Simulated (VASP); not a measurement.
# NiO (Fm-3m) in VASP: notebook, part 2 of 2

VASP 6.6.1.

## Step 4: Single point, PBEsol+U, collinear spin, antiferromagnetic start

Contents of INCAR:

```
SYSTEM = NiO
PREC = Accurate
ENCUT = 600
EDIFF = 1E-6
ISMEAR = 0
SIGMA = 0.05
LREAL = .False.
LASPH = .True.
NELM = 200
ALGO = Normal
ISIF = 2
LWAVE = .False.
LCHARG = .False.
ISPIN = 2
MAGMOM = 2.2 -2.2 0 0
LORBIT = 11
LMAXMIX = 4
LDAU = .True.
LDAUTYPE = 2
LDAUL = 2 -1
LDAUU = 5.5 0
LDAUJ = 0 0
LDAUPRINT = 1
GGA = PS
NBANDS = 28
GGA_COMPAT = .False.
```

Contents of KPOINTS:

```
Automatic mesh
0
Gamma
  9 9 9
  0 0 0
```

Contents of POSCAR:

```
NiO
1.0
    0.0000000000      2.0913095100      2.0913095100
    2.0913095100      0.0000000000      2.0913095100
    4.1826190200      4.1826190200      0.0000000000
Ni O
2 2
Direct
    0.0000000000      0.0000000000      0.0000000000
    0.0000000000      0.0000000000      0.5000000000
    0.5000000000      0.5000000000      0.2500000000
    0.5000000000      0.5000000000      0.7500000000
```

Potentials or basis: VASP PAW PBE potentials, release 64 (Ni, O).

Started as:

```
> cat potpaw_PBE.64/Ni/POTCAR potpaw_PBE.64/O/POTCAR > POTCAR
> mpirun -np 1 vasp_std > vasp.out
```

OUTCAR:

```text
SYSTEM = NiO
   PREC = Accurate
   ENCUT = 600
   EDIFF = 1E-6
   ISMEAR = 0
   LREAL = .False.
   LASPH = .True.
   NELM = 200
   ISIF = 2
   ISPIN = 2
   LORBIT = 11
   GGA = PS

 ion  position               nearest neighbor table
   1  0.000  0.000  0.000-   4 2.09   3 2.09   4 2.09   3 2.09   4 2.09   3 2.09   2 2.96   2 2.96
                             2 2.96   2 2.96   2 2.96   2 2.96
   2  0.000  0.000  0.500-   3 2.09   3 2.09   4 2.09   3 2.09   4 2.09   4 2.09   1 2.96   1 2.96
                             1 2.96   1 2.96   1 2.96   1 2.96
   3  0.500  0.500  0.250-   1 2.09   1 2.09   2 2.09   1 2.09   2 2.09   2 2.09
   4  0.500  0.500  0.750-   2 2.09   1 2.09   2 2.09   1 2.09   2 2.09   1 2.09

  LATTYP: Found a trigonal (rhomboedric) cell.
 ALAT       =     5.1226411937
 COS(alpha) =     0.8333333333

  Lattice vectors:

 A1 = (   4.1826190200,   2.0913095100,  -2.0913095100)
[... 1815 lines left out ...]
 POSITION                                       TOTAL-FORCE (eV/Angst)
 -----------------------------------------------------------------------------------
      0.00000      0.00000      0.00000        -0.000000     -0.000000      0.000000
      2.09131      2.09131      0.00000        -0.000000     -0.000000      0.000000
      2.09131      2.09131      2.09131         0.000000      0.000000      0.000000
      4.18262      4.18262      2.09131         0.000000      0.000000     -0.000000
 -----------------------------------------------------------------------------------
    total drift:                                0.000000     -0.000000     -0.000000

  FREE ENERGIE OF THE ION-ELECTRON SYSTEM (eV)
  ---------------------------------------------------
  free  energy   TOTEN  =       -22.3495789761 eV

  energy  without entropy=      -22.3495789761  energy(sigma->0) =      -22.34957898

 total charge

# of ion       s       p       d       tot
------------------------------------------
    1        0.343   0.422   8.251   9.017
    2        0.343   0.422   8.251   9.017
    3        1.542   3.441   0.000   4.982
    4        1.542   3.441   0.000   4.982
--------------------------------------------------
tot          3.769   7.726  16.503  27.998

 magnetization (x)

# of ion       s       p       d       tot
------------------------------------------
    1       -0.004  -0.007   1.709   1.698
    2        0.004   0.007  -1.709  -1.698
    3        0.000   0.000   0.000   0.000
    4        0.000   0.000   0.000   0.000
--------------------------------------------------
tot          0.000   0.000   0.000   0.000
```

stdout:

```text
POSCAR found type information on POSCAR NiO
 POSCAR found :  2 types and       4 ions
 scaLAPACK will be used
 -----------------------------------------------------------------------------
|                                                                             |
|                                                                             |
|     You enforced a specific xc type in the INCAR file but a different       |
|     I HOPE YOU KNOW WHAT YOU ARE DOING!                                     |
|                                                                             |
 -----------------------------------------------------------------------------

 LDA part: xc-table for (Slater+PW92), standard interpolation
 POSCAR, INCAR and KPOINTS ok, starting setup
 FFT: planning ... GRIDC
 FFT: planning ... GRID_SOFT
 FFT: planning ... GRID
 WAVECAR not read
 entering main loop
```

Wall time 5.6 min (1 thread of Oxide Virtual Turin-like, shared host); peak memory 0.26 GiB.

What came out:

```
Free energy                                           : -22.3496 eV
Pressure                                              : -10.1 GPa
Band gap on the k mesh                                : 3.16 eV
Net moment                                            : 0.00 μB per cell
Site moments                                          : Ni +1.70, -1.70; O +0.00 μB
Valence electrons inside the program's atomic spheres : Ni 9.02; O 4.98
```

Eigenvalues of the final occupation matrices:
```
    site  spin  trace               eigenvalues
site 1 d     1   4.99  0.98 0.98 0.98 1.03 1.03
site 1 d     2   3.28  0.17 0.17 0.98 0.98 0.98
site 2 d     1   3.28  0.17 0.17 0.98 0.98 0.98
site 2 d     2   4.99  0.98 0.98 0.98 1.03 1.03
```

Caveat: the cell stands under tension; the PAW data sets were made with another functional, which shifts forces and pressure a little; an odd mesh through Γ misses points on the zone boundary, where band edges can lie.

## Step 5: Single point, PBEsol+U, collinear spin, antiferromagnetic start

Edit INCAR of step 4 so:

```diff
@@ -12,5 +12,5 @@
 LWAVE = .False.
-LCHARG = .False.
+LCHARG = .True.
 ISPIN = 2
-MAGMOM = 2.2 -2.2 0 0
+MAGMOM = 0.33 -0.33 0 0
 LORBIT = 11
@@ -24,2 +24,4 @@
 GGA = PS
+LELF = .True.
+LVHAR = .True.
 NBANDS = 28
```

Contents of KPOINTS:

```
regular mesh
0
Gamma
  9 9 9
  0 0 0
```

POSCAR is that of step 4.

Started as:

```
> cat potpaw_PBE.64/Ni/POTCAR potpaw_PBE.64/O/POTCAR > POTCAR
> mpirun -np 1 vasp_std > vasp.out
```

Wall time 5.8 min (1 thread of Oxide Virtual Turin-like, shared host); peak memory 0.26 GiB.

It converged, with:

| Property | Result |
| --- | --- |
| Free energy | -22.3496 eV |
| Pressure | -10.1 GPa |
| Band gap on the k mesh | 3.16 eV |
| Net moment | 0.00 μB per cell |
| Site moments | Ni +1.70, -1.70; O +0.00 μB |
| Valence electrons inside the program's atomic spheres | Ni 9.02; O 4.98 |

Stress tensor (GPa, compression positive):
```
-10.05  -0.09   0.09
 -0.09 -10.05   0.09
  0.09   0.09 -10.05
```

Levels at points of the mesh, in eV from the valence-band top:
Spin up:
```
           k point  band 12  band 13  band 14  band 15  band 16  band 17  band 18  band 19  band 20  band 21
(0.00, 0.00, 0.00)    -0.91    -0.91    -0.90    -0.79    -0.79     3.24     3.93     3.93     7.13    11.69
```
Spin down:
```csv
k point,band 14,band 15,band 16,band 17,band 18,band 19
"(0.00, 0.00, 0.00)",-0.90,-0.79,-0.79,3.24,3.93,3.93
```

Eigenvalues of the final occupation matrices:
| site | spin | trace | eigenvalues |
| --- | --- | --- | --- |
| site 1 d | 1 | 4.99 | 0.98 0.98 0.98 1.03 1.03 |
| site 1 d | 2 | 3.28 | 0.17 0.17 0.98 0.98 0.98 |
| site 2 d | 1 | 3.28 | 0.17 0.17 0.98 0.98 0.98 |
| site 2 d | 2 | 4.99 | 0.98 0.98 0.98 1.03 1.03 |

Caveat: the cell stands under tension; the PAW data sets were made with another functional, which shifts forces and pressure a little; an odd mesh through Γ misses points on the zone boundary, where band edges can lie.
